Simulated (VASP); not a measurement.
# TiO2 in VASP: single point with PBEsol

Aim: the single point of TiO2 with PBEsol.

Program: VASP 6.6.1. These are calculated values, not measurements. Logs are shortened: lines on timing, memory, paths and dates and some standing lists are left out, and cuts for length are marked.

## (1) The cell of the first run

The cell holds a slab with vacuum, 24 atoms: a = 3.770 Å, b = 5.469 Å, c = 27.852 Å, α = 90.00°, β = 90.00°, γ = 110.16°.

## (2) Single point, PBEsol

Input file INCAR:

```
SYSTEM = TiO2
  PREC = Accurate
  ENCUT = 520
  EDIFF = 1E-7
  ISMEAR = 0
  SIGMA = 0.05
  LREAL = Auto
  LASPH = .True.
  NELM = 80
  ALGO = Normal
  ISIF = 2
  LWAVE = .False.
  LCHARG = .False.
  LDIPOL = .True.
  IDIPOL = 3
  DIPOL = 0.5 0.5 0.500
  GGA = PS
  NBANDS = 114
  ISYM = 0
  KPAR = 4
```

Input file KPOINTS:

```
Automatic mesh
0
Gamma
  8 5 1
  0 0 0
```

Input file POSCAR:

```
TiO2
1.0
    3.7697832595      0.0000000000      0.0000000000
   -1.8848916298      5.1343662475      0.0000000000
    0.0000000000      0.0000000000     27.8517488464
O Ti
16 8
Direct
    0.2816500233      0.5631067749      0.2703545144
    0.5769225050      0.1536704437      0.2940529569
    0.9349719263      0.8697852102      0.3202537179
    0.2194754013      0.4388448683      0.3557498181
    0.4378229147      0.8756078318      0.3940964007
    0.7283880225      0.4567878400      0.4278925352
    0.0825042269      0.1650323298      0.4468227818
    0.3717769111      0.7435938720      0.4801282201
    0.5857380692      0.1715102165      0.5198717798
    0.8750162219      0.7500717694      0.5531772204
    0.2291373304      0.4583162539      0.5721074644
    0.5197183817      0.0394962528      0.6059035989
    0.7380879043      0.4762592089      0.6442501817
    0.0226071243      0.0453188418      0.6797462798
    0.3806606233      0.7614336186      0.7059470481
    0.6759389576      0.3519972728      0.7296454855
    0.1267477972      0.2533253263      0.3020882368
    0.3972129542      0.7942591668      0.3206658585
    0.2679128020      0.5358410752      0.4255866221
    0.5447288545      0.0894799026      0.4491723893
    0.4127911519      0.8256241882      0.5508276092
    0.6896114123      0.3792630149      0.5744133769
    0.5603689798      0.1208448827      0.6793341387
    0.8308339480      0.6617787251      0.6979117649
```

Potentials or basis: VASP PAW PBE potentials, release 64 (O, Ti_sv).

Run with:

```bash
> cat potpaw_PBE.64/O/POTCAR potpaw_PBE.64/Ti_sv/POTCAR > POTCAR
> mpirun -np 4 vasp_std > vasp.out
```

OUTCAR:

```text
SYSTEM = TiO2
   PREC = Accurate
   ENCUT = 520
   EDIFF = 1E-7
   ISMEAR = 0
   LREAL = Auto
   LASPH = .True.
   NELM = 80
   ISIF = 2
   GGA = PS
   ISYM = 0

 ion  position               nearest neighbor table
   1  0.282  0.563  0.270-  17 1.82  18 1.84
   2  0.577  0.154  0.294-  17 1.97  17 1.97  18 1.99
   3  0.935  0.870  0.320-  18 1.92  18 1.92  17 2.03
   4  0.219  0.439  0.356-  17 1.77  19 2.01  18 2.07
   5  0.438  0.876  0.394-  20 1.89  19 1.95  18 2.09
   6  0.728  0.457  0.428-  19 1.93  19 1.93  20 1.98
   7  0.083  0.165  0.447-  20 1.93  20 1.93  19 1.99
   8  0.372  0.744  0.480-  19 1.86  20 1.97  21 2.01
   9  0.586  0.172  0.520-  22 1.86  21 1.97  20 2.01
  10  0.875  0.750  0.553-  21 1.93  21 1.93  22 1.99
  11  0.229  0.458  0.572-  22 1.93  22 1.93  21 1.98
  12  0.520  0.039  0.606-  21 1.89  22 1.95  23 2.09
  13  0.738  0.476  0.644-  24 1.77  22 2.01  23 2.07
  14  0.023  0.045  0.680-  23 1.92  23 1.92  24 2.03
  15  0.381  0.761  0.706-  24 1.97  24 1.97  23 1.99
  16  0.676  0.352  0.730-  24 1.82  23 1.84
  17  0.127  0.253  0.302-   4 1.77   1 1.82   2 1.97   2 1.97   3 2.03  18 2.83
  18  0.397  0.794  0.321-   1 1.84   3 1.92   3 1.92   2 1.99   4 2.07   5 2.09  17 2.83
  19  0.268  0.536  0.426-   8 1.86   6 1.93   6 1.93   5 1.95   7 1.99   4 2.01  20 2.92
  20  0.545  0.089  0.449-   5 1.89   7 1.93   7 1.93   8 1.97   6 1.98   9 2.01  19 2.92
  21  0.413  0.826  0.551-  12 1.89  10 1.93  10 1.93   9 1.97  11 1.98   8 2.01  22 2.92
  22  0.690  0.379  0.574-   9 1.86  11 1.93  11 1.93  12 1.95  10 1.99  13 2.01  21 2.92
  23  0.560  0.121  0.679-  16 1.84  14 1.92  14 1.92  15 1.99  13 2.07  12 2.09  24 2.83
  24  0.831  0.662  0.698-  13 1.77  16 1.82  15 1.97  15 1.97  14 2.03  23 2.83

IMPORTANT INFORMATION: All symmetrisations will be switched off!
NOSYMM: (Re-)initialisation of all symmetry stuff for point group C_1.

----------------------------------------------------------------------------------------

                                     Primitive cell

  volume of cell :     539.0831

  direct lattice vectors                    reciprocal lattice vectors
     3.769783260  0.000000000  0.000000000     0.265267240  0.097383002  0.000000000
    -1.884891630  5.134366248  0.000000000     0.000000000  0.194766005  0.000000000
     0.000000000  0.000000000 27.851748846     0.000000000  0.000000000  0.035904388

  length of vectors
     3.769783260  5.469417996 27.851748846     0.282577702  0.194766005  0.035904388

  position of ions in fractional coordinates (direct lattice)
     0.281650023  0.563106775  0.270354514
     0.576922505  0.153670444  0.294052957
     0.934971926  0.869785210  0.320253718
     0.219475401  0.438844868  0.355749818
     0.437822915  0.875607832  0.394096401
     0.728388022  0.456787840  0.427892535
[... 16 lines left out ...]
     0.560368980  0.120844883  0.679334139
     0.830833948  0.661778725  0.697911765

  ion indices of the primitive-cell ions
   primitive index   ion index
                 1           1
                 2           2
                 3           3
                 4           4
                 5           5
                 6           6
[... 16 lines left out ...]
                23          23
                24          24

----------------------------------------------------------------------------------------

 KPOINTS: Automatic mesh

Automatic generation of k-mesh.
 Grid dimensions read from file:
 generate k-points for:    8    5    1

 Generating k-lattice:

  Cartesian coordinates                     Fractional coordinates (reciprocal lattice)
     0.033158405  0.012172875  0.000000000     0.125000000  0.000000000  0.000000000
     0.000000000  0.038953201  0.000000000     0.000000000  0.200000000  0.000000000
     0.000000000  0.000000000  0.035904388     0.000000000  0.000000000  1.000000000

  Length of vectors
     0.035322213  0.038953201  0.035904388

  Shift w.r.t. Gamma in fractional coordinates (k-lattice)
     0.000000000  0.000000000  0.000000000

 -----------------------------------------------------------------------------
|                                                                             |
|           W    W    AA    RRRRR   N    N  II  N    N   GGGG   !!!           |
|           W    W   A  A   R    R  NN   N  II  NN   N  G    G  !!!           |
|           W    W  A    A  R    R  N N  N  II  N N  N  G       !!!           |
[... 11 lines left out ...]
|                                                                             |
 -----------------------------------------------------------------------------

 WARNING: IBZKPT: internal override: KBLOWUP is changed to .FALSE.
      ... skipping the blow-up phase ...

 Subroutine IBZKPT returns following result:
 ===========================================

 Found     21 irreducible k-points:

 Following reciprocal coordinates:
            Coordinates               Weight
  0.000000  0.000000  0.000000      1.000000
  0.125000  0.000000  0.000000      2.000000
  0.250000  0.000000  0.000000      2.000000
  0.375000  0.000000  0.000000      2.000000
  0.500000  0.000000  0.000000      1.000000
  0.000000  0.200000  0.000000      2.000000
[... 13 lines left out ...]
 -0.250000  0.400000  0.000000      2.000000
 -0.125000  0.400000  0.000000      2.000000
   k-points           NKPTS =     21   k-points in BZ     NKDIM =     21   number of bands    NBANDS=    114
   number of dos      NEDOS =    301   number of ions     NIONS =     24
   total plane-waves  NPLWV = 246960
   dimension x,y,z NGX =    28 NGY =   42 NGZ =  210
   dimension x,y,z NGXF=    56 NGYF=   84 NGZF=  420
   ions per type =              16   8
   NGX,Y,Z   is equivalent  to a cutoff of  12.35, 12.77, 12.53 a.u.
   NGXF,Y,Z  is equivalent  to a cutoff of  24.70, 25.53, 25.07 a.u.
 SYSTEM =  TiO2
   PREC   = accura    normal or accurate (medium, high low for compatibility)
   ISTART =      0    job   : 0-new  1-cont  2-samecut
   ICHARG =      2    charge: 1-file 2-atom 10-const
   ISPIN  =      1    spin polarized calculation?
   LNONCOLLINEAR =      F non collinear calculations
   LSORBIT =      F    spin-orbit coupling
   LASPH  =      T    aspherical Exc in radial PAW
   ENCUT  =  520.0 eV  38.22 Ry    6.18 a.u.   7.01 10.17 51.79*2*pi/ulx,y,z
   NELM   =     80;   NELMIN=  2; NELMDL= -5     # of ELM steps
   EDIFF  = 0.1E-06   stopping-criterion for ELM
   LREAL  =      T    real-space projection
   EDIFFG = 0.1E-05   stopping-criterion for IOM
   NSW    =      0    number of steps for IOM
   IBRION =     -1    ionic relax: 0-MD 1-quasi-New 2-CG
   NFREE  =      0    steps in history (QN), initial steepest desc. (CG)
   ISIF   =      2    stress and relaxation
   ISYM   =      0    0-nonsym 1-usesym 2-fastsym
   POTIM  = 0.5000    time-step for ionic-motion
   TEBEG  =    0.0;   TEEND  =   0.0 temperature during run
   PSTRESS=    0.0 pullay stress
   NELECT =     192.0000    total number of electrons
   NUPDOWN=      -1.0000    fix difference up-down
   EMIN   =  10.00;   EMAX   =-10.00  energy-range for DOS
   EFERMI =   0.00;   METHOD = LEGACY
   ISMEAR =     0;   SIGMA  =   0.05  broadening in eV -4-tet -1-fermi 0-gaus
   EFERMI_NEDOS =   21; number of points for ismear=-14 and -15
   IALGO  =     38    algorithm
   IMIX   =      4    mixing-type and parameters
     AMIX     =   0.40;   BMIX     =  1.00
     AMIX_MAG =   1.60;   BMIX_MAG =  1.00
  volume/ion in A,a.u.               =      22.46       151.58
  Fermi-wavevector in a.u.,A,eV,Ry     =   1.160442  2.192917 18.321946  1.346625
  Thomas-Fermi vector in A             =   2.297024
   LORBIT       =      0    0 simple, 1 ext, 2 COOP (PROOUT), +10 PAW based schemes
   GGA     = PS    functional components
   LHFCALC =     F    Hartree Fock is set to
   AEXX    =    0.0000 exact exchange contribution
   IVDW    =     0    specifies the selected vdW correction
   LEPSILON=     F    determine dielectric tensor
   LRPA    =     F    only Hartree local field effects (RPA)
 non-spin polarized calculation
 Gauss-broadening in eV      SIGMA  =   0.05
  energy-cutoff  :      520.00
  volume of cell :      539.08
 maximum number of plane-waves:     14574
   NGX = 13   NGY = 21   NGZ =103

 dipolmoment           0.000000      0.000000     -0.000010 electrons x Angstroem

 number of electron     192.0000025 magnetization

 dipolmoment           0.000000      0.000000      0.000003 electrons x Angstroem

 Free energy of the ion-electron system (eV)
  ---------------------------------------------------
  ext. energy  EPLUGINS =         0.00000000
  ---------------------------------------------------
  free energy    TOTEN  =      -223.47110362 eV

  energy without entropy =     -223.47110362  energy(sigma->0) =     -223.47110362

 E-fermi :  -1.6766     XC(G=0):  -5.9506

 val. band max:       -2.0232111421   @ k =   0.5000   0.0000   0.0000
 cond. band min:       0.3252611604   @ k =   0.0000   0.0000   0.0000
 fundamental gap:      2.3484723025
 Fermi energy:        -1.6766362143

 k-point     1 :       0.0000    0.0000    0.0000
  band No.  band energies     occupation
      1     -58.0931      2.00000
      2     -58.0851      2.00000
      3     -58.0312      2.00000
      4     -58.0284      2.00000
      5     -57.9533      2.00000
      6     -57.9533      2.00000
[... 2320 lines left out ...]
    107       1.6781      0.00000
    108       1.6964      0.00000
 [bands above 108 left out]

------------------------ aborting loop because EDIFF is reached ----------------------------------------

 vacuum level on the upper side and lower side of the slab       (xc-potential included)        -0.095        -0.095

  FORCE on cell =-STRESS in cart. coord.  units (eV):
  Direction    XX          YY          ZZ          XY          YZ          ZX
  --------------------------------------------------------------------------------------
  -------------------------------------------------------------------------------------
  Total       -4.2869957     -0.1988910      0.9230355     -0.0040478      0.1878826     -0.0005058
  in kB      -12.7411296     -0.5911125      2.7432998     -0.0120303      0.5583948     -0.0015031
  external PRESSURE =      -3.5296474 kB  Pullay stress =       0.0000000 kB

 VOLUME and BASIS-vectors are now :
 -----------------------------------------------------------------------------
  energy-cutoff  :      520.00
  volume of cell :      539.08
      direct lattice vectors                 reciprocal lattice vectors
     3.769783260  0.000000000  0.000000000     0.265267240  0.097383002  0.000000000
    -1.884891630  5.134366248  0.000000000     0.000000000  0.194766005  0.000000000
     0.000000000  0.000000000 27.851748846     0.000000000  0.000000000  0.035904388

 POSITION                                       TOTAL-FORCE (eV/Angst)
 -----------------------------------------------------------------------------------
      0.00036      2.89120      7.52985         0.002157      0.019739     -0.119964
      1.88522      0.78900      8.18989        -0.002526      0.005528     -0.011283
      1.88519      4.46580      8.91963        -0.001508     -0.007965      0.009291
      0.00020      2.25319      9.90825        -0.002523      0.029766      0.082105
      0.00007      4.49569     10.97627        -0.001691      0.003168     -0.054147
      1.88487      2.34532     11.91756         0.001824      0.017542     -0.003493
[... 16 lines left out ...]
      1.88469      0.62046     18.92064         0.002117     -0.038206     -0.045308
      1.88468      3.39781     19.43806        -0.005234      0.099717      0.054343
 -----------------------------------------------------------------------------------
    total drift:                                0.002240     -0.013741     -0.025341

  FREE ENERGIE OF THE ION-ELECTRON SYSTEM (eV)
  ---------------------------------------------------
  free  energy   TOTEN  =      -223.4711036168 eV

  energy  without entropy=     -223.4711036168  energy(sigma->0) =     -223.47110362

 vacuum level on the upper side and lower side of the slab         5.360         5.359
```

It took 28 min on 4 MPI ranks of Intel Xeon Platinum 8375C at 2.90GHz (Ice Lake), shared host; peak memory 1.1 GiB.

Results:

```yaml
Free_energy: -223.4711 eV
Largest_force: 0.123 eV/Å
Band_gap_on_the_k_mesh: 2.35 eV (least direct gap 2.83 eV)
```

Forces on the atoms (eV/Å):
```
O    0.002  0.020 -0.120
O   -0.003  0.006 -0.011
O   -0.002 -0.008  0.009
O   -0.003  0.030  0.082
O   -0.002  0.003 -0.054
O    0.002  0.018 -0.003
O    0.002 -0.013  0.009
O    0.000 -0.003  0.052
O    0.001  0.004 -0.050
O    0.000  0.012 -0.005
O    0.001 -0.013  0.004
O   -0.001 -0.008  0.056
O    0.001 -0.032 -0.082
O    0.000  0.009 -0.005
O   -0.001 -0.006  0.011
O    0.001 -0.023  0.121
Ti  -0.001 -0.095 -0.056
Ti   0.007  0.042  0.044
Ti   0.001 -0.024 -0.027
Ti   0.000  0.012  0.009
Ti   0.001 -0.018 -0.020
Ti  -0.004  0.025  0.027
Ti   0.002 -0.038 -0.045
Ti  -0.005  0.100  0.054
```

Levels at points of the mesh, in eV from the valence-band top:
```csv
k point,band 93,band 94,band 95,band 96,band 97,band 98,band 99,band 100
"(0.00, 0.00, 0.00)",-0.59,-0.57,-0.49,-0.48,2.35,2.71,2.83,2.91
"(0.50, 0.00, 0.00)",-0.44,-0.22,-0.16,0.00,3.20,3.21,3.26,3.36
```

Caveat: the PAW data sets were made with another functional, which shifts forces and pressure a little.
